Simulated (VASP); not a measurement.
A run of VASP 6.6.1:

File INCAR:

```
PREC = Accurate
ENCUT = 600
EDIFF = 1E-6
ISMEAR = 0
SIGMA = 0.01
LREAL = False
LASPH = True
NELM = 120
ALGO = Normal
ISIF = 2
LWAVE = False
LCHARG = False
GGA = PE
NBANDS = 19
GGA_COMPAT = False
```

KPOINTS

```
Automatic mesh
0
Gamma
  4 4 4
```

The input POSCAR:

```
RaF2
1.0
    0.0000000000      3.1840005424      3.1840005424
    3.1840005424      0.0000000000      3.1840005424
    3.1840005424      3.1840005424      0.0000000000
Ra F
1 2
Direct
    0.0000000000      0.0000000000      0.0000000000
    0.2500000000      0.2500000000      0.2500000000
    0.7500000000      0.7500000000      0.7500000000
```

Potentials or basis: VASP PAW PBE potentials, release 64 (Ra_sv, F).

Command:

```bash
$ cat potpaw_PBE.64/Ra_sv/POTCAR potpaw_PBE.64/F/POTCAR > POTCAR
$ mpirun -np 1 vasp_std > vasp.out
```

Hardware: 1 thread of Intel(R) Xeon(R) Platinum 8488C (Sapphire Rapids) (shared host).

Problem. How long does it take, and how much memory?

Solution. Wall time 19 s on 1 thread of Intel(R) Xeon(R) Platinum 8488C (Sapphire Rapids) (shared host), peak memory 0.21 GiB. Counts: scf iterations 15, k points 8.
